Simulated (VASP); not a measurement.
# Be2B3 (C2/m) in VASP: single point with PBE

Aim: the single point of Be2B3 with PBE.

All numbers are computed with VASP 6.6.1; they aren't measurements. Logs are shortened: lines on timing, memory, paths and dates and some standing lists are left out, and cuts for length are marked.

## (1) The cell of the first run

Symmetry: C2/m, No. 12, monoclinic system. The conventional cell has a = 10.321 Å, b = 2.975 Å, c = 5.091 Å, α = 90.00°, β = 98.03°, γ = 90.00°. Within 2.5 Å of Be (site symmetry m) lie 6 B at 1.79 to 2.18 Å and 3 Be at 2.34 to 2.49 Å. Be (site symmetry m) has 7 B at 1.87 to 2.06 Å and 2 Be at 2.09 to 2.34 Å within 2.5 Å. Within 2.4 Å of B (site symmetry m) lie 3 B at 1.79 to 1.81 Å and 4 Be at 1.79 to 2.11 Å. B (site symmetry m) has 3 B at 1.68 to 1.74 Å and 4 Be at 1.87 to 1.96 Å within 2.2 Å. Within 2.2 Å of B (site symmetry m) lie 3 B at 1.68 to 1.81 Å and 5 Be at 2.06 to 2.18 Å.

## (2) Single point, PBE

File INCAR:

```
SYSTEM = Be2B3
  ALGO = Normal
  EDIFF = 1E-6
  ENCUT = 600
  GGA = PE
  GGA_COMPAT = .False.
  ISIF = 2
  ISMEAR = 0
  LASPH = .True.
  LCHARG = .False.
  LREAL = .False.
  LWAVE = .False.
  NBANDS = 24
  NELM = 120
  PREC = Accurate
  SIGMA = 0.1
```

File KPOINTS:

```
k-points
0
Gamma
  6 6 4
  0 0 0
```

File POSCAR:

```
Be2B3
1.0
    5.1605861361     -1.4874184671      0.0000000000
    5.1605861361      1.4874184671      0.0000000000
   -0.7107245726      0.0000000000      5.0409868964
Be B
4 6
Direct
    0.8309370920      0.8309370920      0.9138781820
    0.8983429403      0.8983429403      0.4927464282
    0.1690629080      0.1690629080      0.0861218180
    0.1016570597      0.1016570597      0.5072535718
    0.0268161624      0.0268161624      0.8407381381
    0.7255786743      0.7255786743      0.5667239595
    0.3802665982      0.3802665982      0.2095507920
    0.9731838376      0.9731838376      0.1592618619
    0.2744213257      0.2744213257      0.4332760405
    0.6197334018      0.6197334018      0.7904492080
```

Potentials or basis: VASP PAW PBE potentials, release 64 (Be, B).

Launch:

```sh
> cat potpaw_PBE.64/Be/POTCAR potpaw_PBE.64/B/POTCAR > POTCAR
> mpirun -np 1 vasp_std > vasp.out
```

OUTCAR:

```text
SYSTEM = Be2B3
   EDIFF = 1E-6
   ENCUT = 600
   GGA = PE
   ISIF = 2
   ISMEAR = 0
   LASPH = .True.
   LREAL = .False.
   NELM = 120
   PREC = Accurate

 ion  position               nearest neighbor table
   1  0.831  0.831  0.914-   8 1.79   6 1.94   5 2.11   7 2.13   7 2.13  10 2.18   2 2.34
   2  0.898  0.898  0.493-   6 1.87   9 1.96   9 1.96   8 1.96   5 2.06   7 2.06   7 2.06   4 2.09
                             1 2.34
   3  0.169  0.169  0.086-   5 1.79   9 1.94   8 2.11  10 2.13  10 2.13   7 2.18   4 2.34
   4  0.102  0.102  0.507-   9 1.87   6 1.96   6 1.96   5 1.96   8 2.06  10 2.06  10 2.06   2 2.09
                             3 2.34
   5  0.027  0.027  0.841-   8 1.79   3 1.79  10 1.81  10 1.81   4 1.96   2 2.06   1 2.11
   6  0.726  0.726  0.567-  10 1.68   9 1.74   9 1.74   2 1.87   1 1.94   4 1.96   4 1.96
   7  0.380  0.380  0.210-   9 1.68   8 1.81   8 1.81   2 2.06   2 2.06   1 2.13   1 2.13   3 2.18

   8  0.973  0.973  0.159-   5 1.79   1 1.79   7 1.81   7 1.81   2 1.96   4 2.06   3 2.11
   9  0.274  0.274  0.433-   7 1.68   6 1.74   6 1.74   4 1.87   3 1.94   2 1.96   2 1.96
  10  0.620  0.620  0.790-   6 1.68   5 1.81   5 1.81   4 2.06   4 2.06   3 2.13   3 2.13   1 2.18

  LATTYP: Found a base centered monoclinic cell.
 ALAT       =    10.3211722722
 B/A-ratio  =     0.2882266525
 C/A-ratio  =     0.4932426723
 COS(beta)  =    -0.1396084360

  Lattice vectors:

 A1 = (   5.1605861361,  -1.4874184671,   0.0000000000)
 A2 = (   5.1605861361,   1.4874184671,   0.0000000000)
 A3 = (  -0.7107245726,   0.0000000000,   5.0409868964)

Analysis of symmetry for initial positions (statically):
=====================================================================
 Subroutine PRICEL returns:
 Original cell was already a primitive cell.

 Routine SETGRP: Setting up the symmetry group for a
 base centered monoclinic supercell.

 Subroutine GETGRP returns: Found  4 space group operations
 (whereof  4 operations were pure point group operations)
 out of a pool of  4 trial point group operations.

The static configuration has the point symmetry C_2h.

Analysis of symmetry for dynamics (positions and initial velocities):
=====================================================================
 Subroutine PRICEL returns:
 Original cell was already a primitive cell.

 Routine SETGRP: Setting up the symmetry group for a
 base centered monoclinic supercell.

 Subroutine GETGRP returns: Found  4 space group operations
 (whereof  4 operations were pure point group operations)
 out of a pool of  4 trial point group operations.

The dynamic configuration has the point symmetry C_2h.

 Subroutine INISYM returns: Found  4 space group operations
 (whereof  4 operations are pure point group operations),
 and found     1 'primitive' translations

----------------------------------------------------------------------------------------

                                     Primitive cell

  volume of cell :      77.3887

  direct lattice vectors                    reciprocal lattice vectors
     5.160586136 -1.487418467  0.000000000     0.096888219 -0.336152879  0.013660190
     5.160586136  1.487418467  0.000000000     0.096888219  0.336152879  0.013660190
    -0.710724573  0.000000000  5.040986896     0.000000000  0.000000000  0.198373854

  length of vectors
     5.370666901  5.370666901  5.090842593     0.350103822  0.350103822  0.198373854

  position of ions in fractional coordinates (direct lattice)
     0.830937092  0.830937092  0.913878182
     0.898342940  0.898342940  0.492746428
     0.169062908  0.169062908  0.086121818
     0.101657060  0.101657060  0.507253572
     0.026816162  0.026816162  0.840738138
     0.725578674  0.725578674  0.566723960
     0.380266598  0.380266598  0.209550792
     0.973183838  0.973183838  0.159261862
     0.274421326  0.274421326  0.433276040
     0.619733402  0.619733402  0.790449208

  ion indices of the primitive-cell ions
   primitive index   ion index
                 1           1
                 2           2
                 3           3
                 4           4
                 5           5
                 6           6
                 7           7
                 8           8
                 9           9
                10          10

----------------------------------------------------------------------------------------

 KPOINTS: k-points

Automatic generation of k-mesh.
 Grid dimensions read from file:
 generate k-points for:    6    6    4

 Generating k-lattice:

  Cartesian coordinates                     Fractional coordinates (reciprocal lattice)
     0.016148037 -0.056025480  0.002276698     0.166666667  0.000000000  0.000000000
     0.016148037  0.056025480  0.002276698     0.000000000  0.166666667  0.000000000
     0.000000000  0.000000000  0.049593464     0.000000000  0.000000000  0.250000000

  Length of vectors
     0.058350637  0.058350637  0.049593464

  Shift w.r.t. Gamma in fractional coordinates (k-lattice)
     0.000000000  0.000000000  0.000000000

 Subroutine IBZKPT returns following result:
 ===========================================

 Found     47 irreducible k-points:

 Following reciprocal coordinates:
            Coordinates               Weight
  0.000000  0.000000  0.000000      1.000000
  0.166667  0.000000  0.000000      4.000000
  0.333333  0.000000  0.000000      4.000000
  0.500000  0.000000  0.000000      2.000000
  0.166667  0.166667  0.000000      2.000000
  0.333333  0.166667 -0.000000      4.000000
[... 16 lines left out ...]
 -0.333333  0.166667  0.250000      4.000000
 -0.166667  0.166667  0.250000      4.000000
 [... further k-points ...]
   k-points           NKPTS =     47   k-points in BZ     NKDIM =     47   number of bands    NBANDS=     24
   number of dos      NEDOS =    301   number of ions     NIONS =     10
   total plane-waves  NPLWV =  96768
   dimension x,y,z NGX =    48 NGY =   48 NGZ =   42
   dimension x,y,z NGXF=    96 NGYF=   96 NGZF=   84
   ions per type =               4   6
   NGX,Y,Z   is equivalent  to a cutoff of  14.86, 14.86, 13.72 a.u.
   NGXF,Y,Z  is equivalent  to a cutoff of  29.72, 29.72, 27.43 a.u.
 SYSTEM =  Be2B3
   PREC   = accura    normal or accurate (medium, high low for compatibility)
   ISTART =      0    job   : 0-new  1-cont  2-samecut
   ICHARG =      2    charge: 1-file 2-atom 10-const
   ISPIN  =      1    spin polarized calculation?
   LNONCOLLINEAR =      F non collinear calculations
   LSORBIT =      F    spin-orbit coupling
   LASPH  =      T    aspherical Exc in radial PAW
   ENCUT  =  600.0 eV  44.10 Ry    6.64 a.u.  10.73 10.73 10.17*2*pi/ulx,y,z
   NELM   =    120;   NELMIN=  2; NELMDL= -5     # of ELM steps
   EDIFF  = 0.1E-05   stopping-criterion for ELM
   LREAL  =      F    real-space projection
   EDIFFG = 0.1E-04   stopping-criterion for IOM
   NSW    =      0    number of steps for IOM
   IBRION =     -1    ionic relax: 0-MD 1-quasi-New 2-CG
   NFREE  =      0    steps in history (QN), initial steepest desc. (CG)
   ISIF   =      2    stress and relaxation
   ISYM   =      2    0-nonsym 1-usesym 2-fastsym
   POTIM  = 0.5000    time-step for ionic-motion
   TEBEG  =    0.0;   TEEND  =   0.0 temperature during run
   PSTRESS=    0.0 pullay stress
   NELECT =      26.0000    total number of electrons
   NUPDOWN=      -1.0000    fix difference up-down
   EMIN   =  10.00;   EMAX   =-10.00  energy-range for DOS
   EFERMI =   0.00;   METHOD = LEGACY
   ISMEAR =     0;   SIGMA  =   0.10  broadening in eV -4-tet -1-fermi 0-gaus
   EFERMI_NEDOS =   21; number of points for ismear=-14 and -15
   IALGO  =     38    algorithm
   IMIX   =      4    mixing-type and parameters
     AMIX     =   0.40;   BMIX     =  1.00
     AMIX_MAG =   1.60;   BMIX_MAG =  1.00
  volume/ion in A,a.u.               =       7.74        52.22
  Fermi-wavevector in a.u.,A,eV,Ry     =   1.138081  2.150662 17.622667  1.295229
  Thomas-Fermi vector in A             =   2.274786
   LORBIT       =      0    0 simple, 1 ext, 2 COOP (PROOUT), +10 PAW based schemes
   GGA     = PE    functional components
   LHFCALC =     F    Hartree Fock is set to
   AEXX    =    0.0000 exact exchange contribution
   IVDW    =     0    specifies the selected vdW correction
   LEPSILON=     F    determine dielectric tensor
   LRPA    =     F    only Hartree local field effects (RPA)
 non-spin polarized calculation
 Gauss-broadening in eV      SIGMA  =   0.10
  energy-cutoff  :      600.00
  volume of cell :       77.39
 maximum number of plane-waves:      2604
 NGX is ok and might be reduce to    48

 number of electron      26.0000000 magnetization

 Free energy of the ion-electron system (eV)
  ---------------------------------------------------
  ext. energy  EPLUGINS =         0.00000000
  ---------------------------------------------------
  free energy    TOTEN  =       -55.05392876 eV

  energy without entropy =      -55.05030013  energy(sigma->0) =      -55.05211445

 E-fermi :   5.7610     XC(G=0): -11.0174

 val. band max:        5.7399470705   @ k =   0.5000   0.1667   0.0000
 cond. band min:       5.7968067312   @ k =  -0.3333   0.3333   0.5000
 fundamental gap:      0.0568596607
 Fermi energy:         5.7609957252

 k-point     1 :       0.0000    0.0000    0.0000
  band No.  band energies     occupation
      1      -7.7705      2.00000
      2      -4.9280      2.00000
      3      -4.6574      2.00000
      4      -0.9943      2.00000
      5      -0.8924      2.00000
      6      -0.7059      2.00000
[... 16 lines left out ...]
     23      14.0560      0.00000
     24      14.8293      0.00000

 k-point     2 :       0.1667    0.0000    0.0000
  band No.  band energies     occupation
      1      -7.3910      2.00000
      2      -4.8016      2.00000
      3      -4.1491      2.00000
      4      -0.8323      2.00000
      5      -0.7272      2.00000
      6      -0.2563      2.00000
[... 586 lines left out ...]
 k-point    24 :      -0.1667    0.1667    0.2500
  band No.  band energies     occupation
      1      -6.1433      2.00000
      2      -4.4058      2.00000
      3      -2.8325      2.00000
      4      -1.6214      2.00000
      5      -0.9377      2.00000
      6      -0.3673      2.00000
[... 16 lines left out ...]
     23      14.6808      0.00000
     24      14.8564      0.00000

 [... further k-points ...]

------------------------ aborting loop because EDIFF is reached ----------------------------------------

  FORCE on cell =-STRESS in cart. coord.  units (eV):
  Direction    XX          YY          ZZ          XY          YZ          ZX
  --------------------------------------------------------------------------------------
  -------------------------------------------------------------------------------------
  Total        0.0777895     -0.0685786      0.0915117      0.0000000      0.0000000     -0.0304881
  in kB        1.6104750     -1.4197817      1.8945652      0.0000000      0.0000000     -0.6311942
  external PRESSURE =       0.6950862 kB  Pullay stress =       0.0000000 kB

 VOLUME and BASIS-vectors are now :
 -----------------------------------------------------------------------------
  energy-cutoff  :      600.00
  volume of cell :       77.39
      direct lattice vectors                 reciprocal lattice vectors
     5.160586136 -1.487418467  0.000000000     0.096888219 -0.336152879  0.013660190
     5.160586136  1.487418467  0.000000000     0.096888219  0.336152879  0.013660190
    -0.710724573  0.000000000  5.040986896     0.000000000  0.000000000  0.198373854

 POSITION                                       TOTAL-FORCE (eV/Angst)
 -----------------------------------------------------------------------------------
      7.92673      0.00000      4.60685        -0.009588      0.000000      0.018502
      8.92175      0.00000      2.48393         0.030707      0.000000     -0.012397
      1.68372      0.00000      0.43414         0.009588      0.000000     -0.018502
      0.68870      0.00000      2.55706        -0.030707      0.000000      0.012397
     -0.32076      0.00000      4.23815         0.063113      0.000000     -0.025755
      7.08604      0.00000      2.85685         0.067308      0.000000     -0.055173
      3.77586      0.00000      1.05634         0.073367      0.000000     -0.050996
      9.93121      0.00000      0.80284        -0.063113      0.000000      0.025755
      2.52441      0.00000      2.18414        -0.067308      0.000000      0.055173
      5.83458      0.00000      3.98464        -0.073367      0.000000      0.050996
 -----------------------------------------------------------------------------------
    total drift:                               -0.000000      0.000000     -0.000000

  FREE ENERGIE OF THE ION-ELECTRON SYSTEM (eV)
  ---------------------------------------------------
  free  energy   TOTEN  =       -55.0539287619 eV

  energy  without entropy=      -55.0503001282  energy(sigma->0) =      -55.05211445
```

Wall time 4.5 min (1 thread of AMD EPYC (Zen 3), shared host); peak memory 0.28 GiB.

What came out:

- Free energy: -55.0539 eV
- Pressure: 0.1 GPa
- Largest force: 0.089 eV/Å
- Band gap on the k mesh: zero (bands 13 and 14 overlap by 2.00 eV)

Forces on the atoms (eV/Å):
```
Be  -0.010  0.000  0.019
Be   0.031  0.000 -0.012
Be   0.010  0.000 -0.019
Be  -0.031  0.000  0.012
B    0.063  0.000 -0.026
B    0.067  0.000 -0.055
B    0.073  0.000 -0.051
B   -0.063  0.000  0.026
B   -0.067  0.000  0.055
B   -0.073  0.000  0.051
```

Stress tensor (GPa, compression positive):
```
 0.16  0.00 -0.06
 0.00 -0.14  0.00
-0.06  0.00  0.19
```

Levels at points of the mesh, in eV from the Fermi level:
| k point | band 9 | band 10 | band 11 | band 12 | band 13 | band 14 | band 15 | band 16 | band 17 | band 18 |
| --- | --- | --- | --- | --- | --- | --- | --- | --- | --- | --- |
| (0.00, 0.00, 0.00) | -2.74 | -1.65 | -1.56 | 0.17 | 0.79 | 3.44 | 4.55 | 4.69 | 5.05 | 5.27 |
| (0.50, 0.00, 0.00) | -4.06 | -3.54 | -3.19 | -2.74 | -2.44 | -0.60 | -0.32 | 4.25 | 5.24 | 5.78 |
| (0.50, 0.50, 0.00) | -3.16 | -1.47 | -1.14 | -0.15 | -0.14 | 2.52 | 3.58 | 4.55 | 5.68 | 5.89 |
| (0.00, 0.00, 0.50) | -2.28 | -2.05 | -1.02 | -0.78 | -0.55 | 3.05 | 3.84 | 4.41 | 4.94 | 5.02 |
| (0.50, 0.00, 0.50) | -4.53 | -3.62 | -2.73 | -2.48 | -0.86 | 0.54 | 2.11 | 4.16 | 4.18 | 4.37 |
| (0.50, 0.50, 0.50) | -2.48 | -1.69 | -1.54 | -0.31 | 0.77 | 1.03 | 2.50 | 2.79 | 4.78 | 5.22 |

Caveat: the k points lie up to 0.37 Å⁻¹ apart, too coarse for converged energies and pressures of a metal.

The gap in the log of VASP goes by the Fermi energy; the results here count the filled bands.